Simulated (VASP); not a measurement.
Here is a VASP 6.6.1 calculation.

Contents of INCAR:

```
SYSTEM = Ti3C
PREC = Accurate
ENCUT = 600
EDIFF = 1E-6
ISMEAR = 0
SIGMA = 0.2
LREAL = .False.
LASPH = .True.
NELM = 120
ALGO = Normal
ISIF = 2
LWAVE = .False.
LCHARG = .False.
GGA = PE
NBANDS = 28
GGA_COMPAT = .False.
```

KPOINTS

```
regular mesh
0
Gamma
  6 6 4
  0 0 0
```

POSCAR

```
Ti3C
1.0
    2.9557675058      0.0000000000      0.0000000000
    0.0000000000      2.9557675058      0.0000000000
    0.0000000000      0.0000000000      7.2295081203
Ti C
3 1
Direct
    0.0000000000      0.0000000000      0.2104786580
    0.0000000000      0.0000000000      0.7895213420
    0.5000000000      0.5000000000      0.5000000000
    0.0000000000      0.0000000000      0.5000000000
```

Potentials or basis: VASP PAW PBE potentials, release 64 (Ti_sv, C).

Command:

```console
$ cat potpaw_PBE.64/Ti_sv/POTCAR potpaw_PBE.64/C/POTCAR > POTCAR
$ mpirun -np 1 vasp_std > vasp.out
```

Question: Predict the band gap on the k mesh.

Answer: Zero (bands 20 and 21 overlap by 0.12 eV).

Question: What does it give for the largest force?

Answer: 0.021 eV/Å.

Forces in eV/Å, atoms in the order of the input:
```
Ti   0.000  0.000 -0.021
Ti   0.000  0.000  0.021
Ti   0.000  0.000  0.000
C    0.000  0.000  0.000
```

The PBE single point behind this (4 atoms in its input) needed 53 s on one MPI rank of Intel Xeon 8481C. The host was shared with other jobs.
